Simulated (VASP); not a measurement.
Input of a VASP 6.6.1 run:

Contents of INCAR:

```
SYSTEM = LiMg3
ALGO = Normal
EDIFF = 1E-6
ENCUT = 520
GGA = PS
ISIF = 2
ISMEAR = 1
LASPH = .True.
LCHARG = .False.
LREAL = .False.
LWAVE = .False.
NBANDS = 12
NELM = 100
PREC = Accurate
SIGMA = 0.1
```

Contents of KPOINTS:

```
k-points
0
Gamma
  6 6 2
  0 0 0
```

The input POSCAR:

```
LiMg3
1.0
    3.1461700000      0.0000000000      0.0000000000
   -1.5730900000      2.7246700000      0.0000000000
    0.0000000000      0.0000000000     10.1216000000
Li Mg
1 3
Direct
    0.5959100000      0.2683800000      0.4980000000
    0.6963500000      0.3240200000      0.0163100000
    0.0351407661      0.0347500000      0.7625200000
    0.9465300000      0.9790200000      0.2258800000
```

Potentials or basis: VASP PAW PBE potentials, release 64 (Li_sv, Mg).

Launch:

```sh
$ cat potpaw_PBE.64/Li_sv/POTCAR potpaw_PBE.64/Mg/POTCAR > POTCAR
$ mpirun -np 1 vasp_std > vasp.out
```

Question: Predict the largest force.

Answer: 1.445 eV/Å.

Forces in eV/Å, atoms in the order of the input:
```
Li   0.044  0.048 -0.033
Mg  -0.279  0.073 -1.180
Mg  -0.024 -0.079 -0.208
Mg   0.259 -0.041  1.421
```

Caveat: the k points lie up to 0.38 Å⁻¹ apart; the PAW data sets were made with another functional, which shifts forces and pressure a little.

Cost: the PBEsol single point behind this (4 atoms in its input) took 88 s of wall time on one MPI rank of AMD EPYC 7R13. The host was shared, so the time is rough.
